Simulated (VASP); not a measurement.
# MnS (Fm-3m) in VASP: single point with PBE

Aim: the single point of MnS with PBE.

Everything below comes from runs of VASP 6.6.1. Logs are shortened: lines on timing, memory, paths and dates and some standing lists are left out, and cuts for length are marked.

## (1) The cell of the first run

The structure is cubic, space group Fm-3m (No. 225). The conventional cell has a = 5.209 Å, b = 5.209 Å, c = 5.209 Å, α = 90.00°, β = 90.00°, γ = 90.00°. Mn (site symmetry m-3m) has 6 S at 2.60 Å within 3.4 Å. Within 3.4 Å of S (site symmetry m-3m) lie 6 Mn at 2.60 Å.

## (2) Single point, PBE, collinear spin, ferromagnetic start

The input, INCAR:

```
PREC = Accurate
ENCUT = 500
EDIFF = 1E-6
ISMEAR = -1
SIGMA = 0.1
LREAL = F
LASPH = T
NELM = 200
ALGO = Normal
ISIF = 2
LWAVE = F
LCHARG = F
ISPIN = 2
MAGMOM = 4 0
LORBIT = 11
LMAXMIX = 4
GGA = PE
NBANDS = 20
GGA_COMPAT = F
```

The input, KPOINTS:

```
Automatic mesh
0
Gamma
  3 3 3
```

The input, POSCAR:

```
MnS
1.0
    0.0000000000      2.6045000000      2.6045000000
    2.6045000000      0.0000000000      2.6045000000
    2.6045000000      2.6045000000      0.0000000000
Mn S
1 1
Direct
    0.0000000000      0.0000000000      0.0000000000
    0.5000000000      0.5000000000      0.5000000000
```

Potentials or basis: VASP PAW PBE potentials, release 64 (Mn_pv, S).

On the command line:

```
> cat potpaw_PBE.64/Mn_pv/POTCAR potpaw_PBE.64/S/POTCAR > POTCAR
> mpirun -np 1 vasp_std > vasp.out
```

OUTCAR:

```text
PREC = Accurate
   ENCUT = 500
   EDIFF = 1E-6
   ISMEAR = -1
   LREAL = F
   LASPH = T
   NELM = 200
   ISIF = 2
   ISPIN = 2
   LORBIT = 11
   GGA = PE

 ion  position               nearest neighbor table
   1  0.000  0.000  0.000-   2 2.60   2 2.60   2 2.60   2 2.60   2 2.60   2 2.60
   2  0.500  0.500  0.500-   1 2.60   1 2.60   1 2.60   1 2.60   1 2.60   1 2.60

  LATTYP: Found a face centered cubic cell.
 ALAT       =     5.2090000000

  Lattice vectors:

 A1 = (   0.0000000000,   2.6045000000,   2.6045000000)
 A2 = (   2.6045000000,   0.0000000000,   2.6045000000)
 A3 = (   2.6045000000,   2.6045000000,   0.0000000000)

Analysis of symmetry for initial positions (statically):
=====================================================================
 Subroutine PRICEL returns:
 Original cell was already a primitive cell.

 Routine SETGRP: Setting up the symmetry group for a
 face centered cubic supercell.

 Subroutine GETGRP returns: Found 48 space group operations
 (whereof 48 operations were pure point group operations)
 out of a pool of 48 trial point group operations.

The static configuration has the point symmetry O_h .

Analysis of symmetry for dynamics (positions and initial velocities):
=====================================================================
 Subroutine PRICEL returns:
 Original cell was already a primitive cell.

 Routine SETGRP: Setting up the symmetry group for a
 face centered cubic supercell.

 Subroutine GETGRP returns: Found 48 space group operations
 (whereof 48 operations were pure point group operations)
 out of a pool of 48 trial point group operations.

The dynamic configuration has the point symmetry O_h .

Analysis of structural, dynamic, and magnetic symmetry:
=====================================================================
 Subroutine PRICEL returns:
 Original cell was already a primitive cell.

 Routine SETGRP: Setting up the symmetry group for a
 face centered cubic supercell.

 Subroutine GETGRP returns: Found 48 space group operations
 (whereof 48 operations were pure point group operations)
 out of a pool of 48 trial point group operations.

The overall configuration has the point symmetry O_h .

 Subroutine INISYM returns: Found 48 space group operations
 (whereof 48 operations are pure point group operations),
 and found     1 'primitive' translations

----------------------------------------------------------------------------------------

                                     Primitive cell

[... 91 lines left out ...]
  Fermi-wavevector in a.u.,A,eV,Ry     =   1.331246  2.515690 24.112464  1.772216
  Thomas-Fermi vector in A             =   2.460272
   LORBIT       =     11    0 simple, 1 ext, 2 COOP (PROOUT), +10 PAW based schemes
   GGA     = PE    functional components
   LHFCALC =     F    Hartree Fock is set to
   AEXX    =    0.0000 exact exchange contribution
   IVDW    =     0    specifies the selected vdW correction
   LEPSILON=     F    determine dielectric tensor
   LRPA    =     F    only Hartree local field effects (RPA)
 spin polarized calculation
  energy-cutoff  :      500.00
  volume of cell :       35.33
 maximum number of plane-waves:       906
   NGX = 13   NGY = 13   NGZ = 13

 number of electron      18.9999989 magnetization       4.5369095

 Free energy of the ion-electron system (eV)
  ---------------------------------------------------
  ext. energy  EPLUGINS =         0.00000000
  ---------------------------------------------------
  free energy    TOTEN  =       -13.94205510 eV

  energy without entropy =      -13.89738428  energy(sigma->0) =      -13.91971969

 E-fermi :   6.6387     XC(G=0): -10.6377

 val. band max:        6.5940576721   @ k =   0.3333   0.0000   0.0000
 cond. band min:       6.9118317262   @ k =   0.0000   0.0000   0.0000
 fundamental gap:      0.3177740541
 Fermi energy:         6.6387052671

 spin component 1

 k-point     1 :       0.0000    0.0000    0.0000
  band No.  band energies     occupation
      1     -43.9908      1.00000
      2     -43.9908      1.00000
      3     -43.9908      1.00000
      4      -7.9048      1.00000
      5       3.3194      1.00000
      6       3.3194      1.00000
[... 68 lines left out ...]
      6       1.2867      1.00000
[... 12 lines left out ...]
     19      23.1613      0.00000
     20      24.4540      0.00000
 Fermi energy:         6.6387052671

 spin component 2

 k-point     1 :       0.0000    0.0000    0.0000
  band No.  band energies     occupation
      1     -39.5548      1.00000
      2     -39.5548      1.00000
      3     -39.5548      1.00000
      4      -7.6600      1.00000
      5       4.9716      1.00000
      6       4.9716      1.00000
[... 81 lines left out ...]
     19      24.0551      0.00000
     20      25.3555      0.00000

------------------------ aborting loop because EDIFF is reached ----------------------------------------

  FORCE on cell =-STRESS in cart. coord.  units (eV):
  Direction    XX          YY          ZZ          XY          YZ          ZX
  --------------------------------------------------------------------------------------
  -------------------------------------------------------------------------------------
  Total       -0.8611944     -0.8611944     -0.8611944     -0.0000000     -0.0000000      0.0000000
  in kB      -39.0488882    -39.0488882    -39.0488882     -0.0000000     -0.0000000      0.0000000
  external PRESSURE =     -39.0488882 kB  Pullay stress =       0.0000000 kB

 VOLUME and BASIS-vectors are now :
 -----------------------------------------------------------------------------
  energy-cutoff  :      500.00
  volume of cell :       35.33
      direct lattice vectors                 reciprocal lattice vectors
     0.000000000  2.604500000  2.604500000    -0.191975427  0.191975427  0.191975427
     2.604500000  0.000000000  2.604500000     0.191975427 -0.191975427  0.191975427
     2.604500000  2.604500000  0.000000000     0.191975427  0.191975427 -0.191975427

 POSITION                                       TOTAL-FORCE (eV/Angst)
 -----------------------------------------------------------------------------------
      0.00000      0.00000      0.00000         0.000000      0.000000      0.000000
      2.60450      2.60450      2.60450         0.000000      0.000000     -0.000000
 -----------------------------------------------------------------------------------
    total drift:                               -0.000000      0.000000      0.000000

  FREE ENERGIE OF THE ION-ELECTRON SYSTEM (eV)
  ---------------------------------------------------
  free  energy   TOTEN  =       -13.9420551007 eV

  energy  without entropy=      -13.8973842840  energy(sigma->0) =      -13.91971969

 total charge

# of ion       s       p       d       tot
------------------------------------------
    1        0.204   6.158   4.948  11.309
    2        1.318   2.413   0.000   3.732
--------------------------------------------------
tot          1.522   8.571   4.948  15.041

 magnetization (x)

# of ion       s       p       d       tot
------------------------------------------
    1        0.047   0.034   4.084   4.164
    2        0.022   0.061   0.000   0.083
--------------------------------------------------
tot          0.069   0.094   4.084   4.247
```

stdout:

```text
POSCAR found type information on POSCAR MnS
 POSCAR found :  2 types and       2 ions
 scaLAPACK will be used
 LDA part: xc-table for (Slater+PW92), standard interpolation
 POSCAR, INCAR and KPOINTS ok, starting setup
 FFT: planning ... GRIDC
 FFT: planning ... GRID_SOFT
 FFT: planning ... GRID
 WAVECAR not read
 entering main loop
```

Run time: 12 s. Hardware: 1 thread of Intel Xeon (Emerald Rapids), shared host; peak memory 0.16 GiB.

Results:

* Free energy: -13.9421 eV
* Pressure: -3.9 GPa
* Net moment: 4.54 μB per cell
* Site moments: Mn +4.16; S +0.08 μB
* Valence electrons inside the program's atomic spheres: Mn 11.31; S 3.73

Levels at points of the mesh, in eV from the Fermi level:
Spin up:
```csv
k point,band 10,band 11,band 12,band 13,band 14,band 15
"(0.00, 0.00, 0.00)",-1.84,-1.84,-1.84,1.76,8.63,8.63
```
Spin down:
| k point | band 4 | band 5 | band 6 | band 7 | band 8 | band 9 | band 10 | band 11 |
| --- | --- | --- | --- | --- | --- | --- | --- | --- |
| (0.00, 0.00, 0.00) | -14.30 | -1.67 | -1.67 | -1.67 | 0.27 | 0.27 | 0.27 | 0.34 |

Caveat: the k points lie up to 0.70 Å⁻¹ apart; a cell with one magnetic atom can't hold antiferromagnetic order, which such compounds often take; semilocal functionals often make such compounds metallic where correlation or magnetic order opens a gap, which also shifts bond lengths.
